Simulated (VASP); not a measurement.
# Be (P4_2/mnm) in VASP: notebook

Be is run at these levels: PBEsol; tasks: electric field gradients.

Everything below comes from runs of VASP 6.6.1. Logs are shortened: lines on timing, memory, paths and dates and some standing lists are left out, and cuts for length are marked.

**1. The cell of the first run**

It takes space group P4_2/mnm (No. 136, tetragonal). The conventional cell has a = 3.747 Å, b = 3.747 Å, c = 2.350 Å, α = 90.00°, β = 90.00°, γ = 90.00°. Be (site symmetry m2m) has 13 Be at 2.15 to 2.70 Å within 2.8 Å.

**2. Electric field gradients, PBEsol (zz strain of +3 %)**

The input, INCAR:

```
PREC = Accurate ; ENCUT = 520
EDIFF = 1E-8 ; ISMEAR = -1
SIGMA = 0.05 ; LREAL = False
LASPH = True ; NELM = 120
ALGO = Normal ; ISIF = 2
LWAVE = False ; LCHARG = False
GGA = PS ; LEFG = True
NBANDS = 12 ; GGA_COMPAT = False
```

The input, KPOINTS:

```
Automatic mesh
0
Gamma
  9 9 14
```

The input, POSCAR:

```
Be
1.0
    3.7468140000      0.0000000000      0.0000000000
    0.0000000000      3.7468140000      0.0000000000
    0.0000000000      0.0000000000      2.3497184000
Be
4
Direct
    0.2974080000      0.2974080000      0.0000000000
    0.7025920000      0.7025920000      0.0000000000
    0.2025920000      0.7974080000      0.5000000000
    0.7974080000      0.2025920000      0.5000000000
```

Potentials or basis: VASP PAW PBE potentials, release 64 (Be).

Launch:

```
cat potpaw_PBE.64/Be/POTCAR > POTCAR
mpirun -np 1 vasp_std > vasp.out
```

OUTCAR:

```text
PREC = Accurate
   ENCUT = 520
   EDIFF = 1E-8
   ISMEAR = -1
   LREAL = False
   LASPH = True
   NELM = 120
   ISIF = 2
   GGA = PS

 ion  position               nearest neighbor table
   1  0.297  0.297  0.000-   2 2.15   3 2.24   4 2.24   3 2.24   4 2.24   3 2.24   3 2.24   4 2.24
                             4 2.24
   2  0.703  0.703  0.000-   1 2.15   3 2.24   4 2.24   3 2.24   4 2.24   4 2.24   4 2.24   3 2.24
                             3 2.24
   3  0.203  0.797  0.500-   4 2.15   2 2.24   1 2.24   1 2.24   2 2.24   1 2.24   1 2.24   2 2.24
                             2 2.24
   4  0.797  0.203  0.500-   3 2.15   2 2.24   1 2.24   1 2.24   2 2.24   2 2.24   2 2.24   1 2.24
                             1 2.24

  LATTYP: Found a simple tetragonal cell.
 ALAT       =     3.7468140000
 C/A-ratio  =     0.6271243782

  Lattice vectors:

 A1 = (   3.7468140000,   0.0000000000,   0.0000000000)
 A2 = (   0.0000000000,   3.7468140000,   0.0000000000)
 A3 = (   0.0000000000,   0.0000000000,   2.3497184000)

Analysis of symmetry for initial positions (statically):
=====================================================================
 Subroutine PRICEL returns:
 Original cell was already a primitive cell.

 Routine SETGRP: Setting up the symmetry group for a
 simple tetragonal supercell.

 Subroutine GETGRP returns: Found 16 space group operations
 (whereof  8 operations were pure point group operations)
 out of a pool of 16 trial point group operations.

The static configuration has the point symmetry D_2h.
 The point group associated with its full space group is D_4h.

Analysis of symmetry for dynamics (positions and initial velocities):
=====================================================================
 Subroutine PRICEL returns:
 Original cell was already a primitive cell.

 Routine SETGRP: Setting up the symmetry group for a
 simple tetragonal supercell.

 Subroutine GETGRP returns: Found 16 space group operations
 (whereof  8 operations were pure point group operations)
 out of a pool of 16 trial point group operations.

The dynamic configuration has the point symmetry D_2h.
 The point group associated with its full space group is D_4h.

 Subroutine INISYM returns: Found 16 space group operations
[... 162 lines left out ...]
      5       5.7336      2.00000
      6      11.6051      0.00000
      7      11.6051      0.00000
      8      14.0812      0.00000
      9      14.6606      0.00000
     10      17.0620      0.00000
     11      21.6844      0.00000
     12      21.6844      0.00000
[... 331 lines left out ...]
 k-point    24 :       0.4444    0.1111    0.0714
  band No.  band energies     occupation
      1      -2.6669      2.00000
      2      -1.7901      2.00000
      3       3.2057      2.00000
      4       4.0513      2.00000
      5       8.8451      0.00000
      6       9.3044      0.00000
      7      14.5729      0.00000
      8      15.8739      0.00000
      9      16.7245      0.00000
     10      17.1741      0.00000
     11      21.5165      0.00000
     12      22.0822      0.00000

 [... further k-points ...]

------------------------ aborting loop because EDIFF is reached ----------------------------------------

  FORCE on cell =-STRESS in cart. coord.  units (eV):
  Direction    XX          YY          ZZ          XY          YZ          ZX
  --------------------------------------------------------------------------------------
  -------------------------------------------------------------------------------------
  Total       -0.4408191     -0.4408191     -1.7072699      0.0000000      0.0000000      0.0000000
  in kB      -21.4107010    -21.4107010    -82.9225564      0.0000000      0.0000000      0.0000000
  external PRESSURE =     -41.9146528 kB  Pullay stress =       0.0000000 kB

 VOLUME and BASIS-vectors are now :
 -----------------------------------------------------------------------------
  energy-cutoff  :      520.00
  volume of cell :       32.99
      direct lattice vectors                 reciprocal lattice vectors
     3.746814000  0.000000000  0.000000000     0.266893419  0.000000000  0.000000000
     0.000000000  3.746814000  0.000000000     0.000000000  0.266893419  0.000000000
     0.000000000  0.000000000  2.349718400     0.000000000  0.000000000  0.425582912

 POSITION                                       TOTAL-FORCE (eV/Angst)
 -----------------------------------------------------------------------------------
      1.11433      1.11433      0.00000        -0.071695     -0.071695     -0.000000
      2.63248      2.63248      0.00000         0.071695      0.071695      0.000000
      0.75907      2.98774      1.17486         0.071695     -0.071695     -0.000000
      2.98774      0.75907      1.17486        -0.071695      0.071695      0.000000
 -----------------------------------------------------------------------------------
    total drift:                                0.000000      0.000000     -0.000000

  FREE ENERGIE OF THE ION-ELECTRON SYSTEM (eV)
  ---------------------------------------------------
  free  energy   TOTEN  =       -15.7462173358 eV

  energy  without entropy=      -15.7428539266  energy(sigma->0) =      -15.74453563

 Electric field gradients (V/A^2)
---------------------------------------------------------------------
 ion       V_xx      V_yy      V_zz      V_xy      V_xz      V_yz
---------------------------------------------------------------------
   1       0.055     0.055    -0.109    -1.461    -0.000    -0.000
   2       0.055     0.055    -0.109    -1.461    -0.000     0.000
   3       0.055     0.055    -0.109     1.461     0.000    -0.000
   4       0.055     0.055    -0.109     1.461     0.000    -0.000
---------------------------------------------------------------------

 Electric field gradients after diagonalization (V/A^2)
 (convention: |V_zz| > |V_xx| > |V_yy|)
----------------------------------------------------------------------
 ion       V_xx      V_yy      V_zz     asymmetry (V_yy - V_xx)/ V_zz
----------------------------------------------------------------------
   1      -1.407    -0.109     1.516       0.856
   2      -1.407    -0.109     1.516       0.856
   3      -1.407    -0.109     1.516       0.856
   4      -1.407    -0.109     1.516       0.856
----------------------------------------------------------------------

           NMR quadrupolar parameters

 Cq : quadrupolar parameter    Cq=e*Q*V_zz/h
 eta: asymmetry parameters     (V_yy - V_xx)/ V_zz
 Q  : nuclear electric quadrupole moment in mb (millibarn)
----------------------------------------------------------------------
 ion       Cq(MHz)       eta       Q (mb)
----------------------------------------------------------------------
   1       0.004       0.856       1.000
   2       0.004       0.856       1.000
   3       0.004       0.856       1.000
   4       0.004       0.856       1.000
----------------------------------------------------------------------
```

Run time: 24 s. Hardware: 1 thread of Intel Xeon 8481C, shared host; peak memory 0.16 GiB.

What came out:

```
Free energy                             : -15.7462 eV
Pressure                                : -4.2 GPa
Largest force                           : 0.101 eV/Å
Band gap on the k mesh                  : zero (bands 4 and 5 overlap by 1.92 eV)
Largest electric field gradient by atom : Be +1.5 V/Å²
```

Forces in eV/Å, atoms in the order of the input:
```
Be  -0.072 -0.072  0.000
Be   0.072  0.072  0.000
Be   0.072 -0.072  0.000
Be  -0.072  0.072  0.000
```

Stress tensor (GPa, compression positive):
```
-2.14  0.00  0.00
 0.00 -2.14  0.00
 0.00  0.00 -8.29
```

Levels at points of the mesh, in eV from the Fermi level:
| k point | band 2 | band 3 | band 4 | band 5 | band 6 | band 7 |
| --- | --- | --- | --- | --- | --- | --- |
| (0.00, 0.00, 0.00) | -4.72 | -4.16 | -0.80 | -0.80 | 5.07 | 5.07 |
| (0.00, 0.00, 0.50) | -5.88 | 1.12 | 1.12 | 1.66 | 1.66 | 2.44 |

Electric field gradients, principal values (V/Å²):
```tsv
atom	least	middle	greatest (by size)
1 Be	-0.109	-1.407	1.516
2 Be	-0.109	-1.407	1.516
3 Be	-0.109	-1.407	1.516
4 Be	-0.109	-1.407	1.516
```

Caveat: the cell differs from its parent crystal (zz strain of +3 %); the stress differs along the axes, from -8 to -2 GPa; without QUAD_EFG the Cq values of the log hold for a quadrupole moment of 1 mb, not for the nuclei; the PAW data sets were made with another functional, which shifts forces and pressure a little.

**3. Electric field gradients, PBEsol (zz strain of -2 %)**

The input, INCAR:

```
PREC = Accurate ; ENCUT = 520
EDIFF = 1E-8 ; ISMEAR = -1
SIGMA = 0.05 ; LREAL = F
LASPH = T ; NELM = 120
ALGO = Normal ; ISIF = 2
LWAVE = F ; LCHARG = F
GGA = PS ; LEFG = T
NBANDS = 12 ; GGA_COMPAT = F
```

The input, KPOINTS:

```
regular mesh
0
Gamma
  9 9 14
```

POSCAR, as its differences from that of step 2:

```diff
@@ -4,3 +4,3 @@
     0.0000000000      3.7468140000      0.0000000000
-    0.0000000000      0.0000000000      2.3497184000
+    0.0000000000      0.0000000000      2.2356544000
 Be
```

Potentials or basis: VASP PAW PBE potentials, release 64 (Be).

Launch:

```
cat potpaw_PBE.64/Be/POTCAR > POTCAR
mpirun -np 1 vasp_std > vasp.out
```

OUTCAR:

```text
PREC = Accurate
   ENCUT = 520
   EDIFF = 1E-8
   ISMEAR = -1
   LREAL = F
   LASPH = T
   NELM = 120
   ISIF = 2
   GGA = PS

 ion  position               nearest neighbor table
   1  0.297  0.297  0.000-   2 2.15   3 2.21   4 2.21   3 2.21   4 2.21   3 2.21   3 2.21   4 2.21
                             4 2.21
   2  0.703  0.703  0.000-   1 2.15   3 2.21   4 2.21   3 2.21   4 2.21   4 2.21   4 2.21   3 2.21
                             3 2.21
   3  0.203  0.797  0.500-   4 2.15   2 2.21   1 2.21   1 2.21   2 2.21   1 2.21   1 2.21   2 2.21
                             2 2.21
   4  0.797  0.203  0.500-   3 2.15   2 2.21   1 2.21   1 2.21   2 2.21   2 2.21   2 2.21   1 2.21
                             1 2.21

  LATTYP: Found a simple tetragonal cell.
 ALAT       =     3.7468140000
 C/A-ratio  =     0.5966814472

  Lattice vectors:

 A1 = (   3.7468140000,   0.0000000000,   0.0000000000)
 A2 = (   0.0000000000,   3.7468140000,   0.0000000000)
 A3 = (   0.0000000000,   0.0000000000,   2.2356544000)

Analysis of symmetry for initial positions (statically):
=====================================================================
 Subroutine PRICEL returns:
 Original cell was already a primitive cell.

 Routine SETGRP: Setting up the symmetry group for a
 simple tetragonal supercell.

 Subroutine GETGRP returns: Found 16 space group operations
 (whereof  8 operations were pure point group operations)
 out of a pool of 16 trial point group operations.

The static configuration has the point symmetry D_2h.
 The point group associated with its full space group is D_4h.

Analysis of symmetry for dynamics (positions and initial velocities):
=====================================================================
 Subroutine PRICEL returns:
 Original cell was already a primitive cell.

 Routine SETGRP: Setting up the symmetry group for a
 simple tetragonal supercell.

 Subroutine GETGRP returns: Found 16 space group operations
 (whereof  8 operations were pure point group operations)
 out of a pool of 16 trial point group operations.

The dynamic configuration has the point symmetry D_2h.
 The point group associated with its full space group is D_4h.

 Subroutine INISYM returns: Found 16 space group operations
 (whereof  8 operations are pure point group operations),
 and found     1 'primitive' translations

----------------------------------------------------------------------------------------

                                     Primitive cell

  volume of cell :      31.3855

  direct lattice vectors                    reciprocal lattice vectors
     3.746814000  0.000000000  0.000000000     0.266893419  0.000000000  0.000000000
     0.000000000  3.746814000  0.000000000     0.000000000  0.266893419  0.000000000
     0.000000000  0.000000000  2.235654400     0.000000000  0.000000000  0.447296326

  length of vectors
     3.746814000  3.746814000  2.235654400     0.266893419  0.266893419  0.447296326

  position of ions in fractional coordinates (direct lattice)
     0.297408000  0.297408000  0.000000000
     0.702592000  0.702592000  0.000000000
     0.202592000  0.797408000  0.500000000
[... 108 lines left out ...]
   IVDW    =     0    specifies the selected vdW correction
   LEPSILON=     F    determine dielectric tensor
   LRPA    =     F    only Hartree local field effects (RPA)
 non-spin polarized calculation
  energy-cutoff  :      520.00
  volume of cell :       31.39
 maximum number of plane-waves:       861
 NGX is ok and might be reduce to    28

 number of electron       8.0000000 magnetization

 Free energy of the ion-electron system (eV)
  ---------------------------------------------------
  ext. energy  EPLUGINS =         0.00000000
  ---------------------------------------------------
  free energy    TOTEN  =       -15.77238101 eV

  energy without entropy =      -15.76822128  energy(sigma->0) =      -15.77030114

 E-fermi :   6.9250     XC(G=0): -10.6311

 val. band max:        6.9191056406   @ k =   0.1111   0.0000   0.1429
 cond. band min:       6.9261101406   @ k =   0.1111   0.1111   0.0714
 fundamental gap:      0.0070045000
 Fermi energy:         6.9250011693

 k-point     1 :       0.0000    0.0000    0.0000
  band No.  band energies     occupation
      1      -4.3070      2.00000
      2       1.8055      2.00000
      3       2.3770      2.00000
      4       5.8117      2.00000
      5       5.8117      2.00000
      6      11.6342      0.00000
      7      11.6342      0.00000
      8      14.2267      0.00000
      9      16.9565      0.00000
     10      17.5120      0.00000
     11      23.7451      0.00000
     12      23.7451      0.00000
[... 331 lines left out ...]
 k-point    24 :       0.4444    0.1111    0.0714
  band No.  band energies     occupation
      1      -2.5515      2.00000
      2      -1.6875      2.00000
      3       3.2334      2.00000
      4       4.0758      2.00000
      5       8.9524      0.00000
      6       9.3980      0.00000
      7      14.7233      0.00000
      8      17.1339      0.00000
      9      17.8426      0.00000
     10      18.8885      0.00000
     11      21.8751      0.00000
     12      23.1586      0.00000

 [... further k-points ...]

------------------------ aborting loop because EDIFF is reached ----------------------------------------

  FORCE on cell =-STRESS in cart. coord.  units (eV):
  Direction    XX          YY          ZZ          XY          YZ          ZX
  --------------------------------------------------------------------------------------
  -------------------------------------------------------------------------------------
  Total        0.2322535      0.2322535      0.6726402     -0.0000000      0.0000000      0.0000000
  in kB       11.8561556     11.8561556     34.3371695     -0.0000000      0.0000000      0.0000000
  external PRESSURE =      19.3498269 kB  Pullay stress =       0.0000000 kB

 VOLUME and BASIS-vectors are now :
 -----------------------------------------------------------------------------
  energy-cutoff  :      520.00
  volume of cell :       31.39
      direct lattice vectors                 reciprocal lattice vectors
     3.746814000  0.000000000  0.000000000     0.266893419  0.000000000  0.000000000
     0.000000000  3.746814000  0.000000000     0.000000000  0.266893419  0.000000000
     0.000000000  0.000000000  2.235654400     0.000000000  0.000000000  0.447296326

 POSITION                                       TOTAL-FORCE (eV/Angst)
 -----------------------------------------------------------------------------------
      1.11433      1.11433      0.00000         0.049956      0.049956      0.000000
      2.63248      2.63248      0.00000        -0.049956     -0.049956      0.000000
      0.75907      2.98774      1.11783        -0.049956      0.049956      0.000000
      2.98774      0.75907      1.11783         0.049956     -0.049956      0.000000
 -----------------------------------------------------------------------------------
    total drift:                                0.000000      0.000000     -0.000000

  FREE ENERGIE OF THE ION-ELECTRON SYSTEM (eV)
  ---------------------------------------------------
  free  energy   TOTEN  =       -15.7723810120 eV

  energy  without entropy=      -15.7682212765  energy(sigma->0) =      -15.77030114

 Electric field gradients (V/A^2)
---------------------------------------------------------------------
 ion       V_xx      V_yy      V_zz      V_xy      V_xz      V_yz
---------------------------------------------------------------------
   1       0.385     0.385    -0.770    -1.457    -0.000     0.000
   2       0.385     0.385    -0.770    -1.457    -0.000     0.000
   3       0.385     0.385    -0.770     1.457     0.000    -0.000
   4       0.385     0.385    -0.770     1.457     0.000     0.000
---------------------------------------------------------------------

 Electric field gradients after diagonalization (V/A^2)
 (convention: |V_zz| > |V_xx| > |V_yy|)
----------------------------------------------------------------------
 ion       V_xx      V_yy      V_zz     asymmetry (V_yy - V_xx)/ V_zz
----------------------------------------------------------------------
   1      -1.072    -0.770     1.842       0.164
   2      -1.072    -0.770     1.842       0.164
   3      -1.072    -0.770     1.842       0.164
   4      -1.072    -0.770     1.842       0.164
----------------------------------------------------------------------

           NMR quadrupolar parameters

 Cq : quadrupolar parameter    Cq=e*Q*V_zz/h
 eta: asymmetry parameters     (V_yy - V_xx)/ V_zz
 Q  : nuclear electric quadrupole moment in mb (millibarn)
----------------------------------------------------------------------
 ion       Cq(MHz)       eta       Q (mb)
----------------------------------------------------------------------
   1       0.004       0.164       1.000
   2       0.004       0.164       1.000
   3       0.004       0.164       1.000
   4       0.004       0.164       1.000
----------------------------------------------------------------------
```

Run time: 27 s. Hardware: 1 thread of Intel Xeon 8481C, shared host; peak memory 0.15 GiB.

Results:

| Item | Value |
| --- | --- |
| Free energy | -15.7724 eV |
| Pressure | 1.9 GPa |
| Largest force | 0.071 eV/Å |
| Band gap on the k mesh | zero (bands 4 and 5 overlap by 2.08 eV) |
| Largest electric field gradient by atom | Be +1.8 V/Å² |

Forces on the atoms (eV/Å):
```
Be   0.050  0.050  0.000
Be  -0.050 -0.050  0.000
Be  -0.050  0.050  0.000
Be   0.050 -0.050  0.000
```

Electric field gradients, principal values (V/Å²):
| atom | least | middle | greatest (by size) |
| --- | --- | --- | --- |
| 1 Be | -0.770 | -1.072 | 1.842 |
| 2 Be | -0.770 | -1.072 | 1.842 |
| 3 Be | -0.770 | -1.072 | 1.842 |
| 4 Be | -0.770 | -1.072 | 1.842 |

Caveat: the cell differs from its parent crystal (zz strain of -2 %); without QUAD_EFG the Cq values of the log hold for a quadrupole moment of 1 mb, not for the nuclei; the PAW data sets were made with another functional, which shifts forces and pressure a little.

(Part 1 of 2 ends here.)

The gap in the log of VASP goes by the Fermi energy; the results here count the filled bands.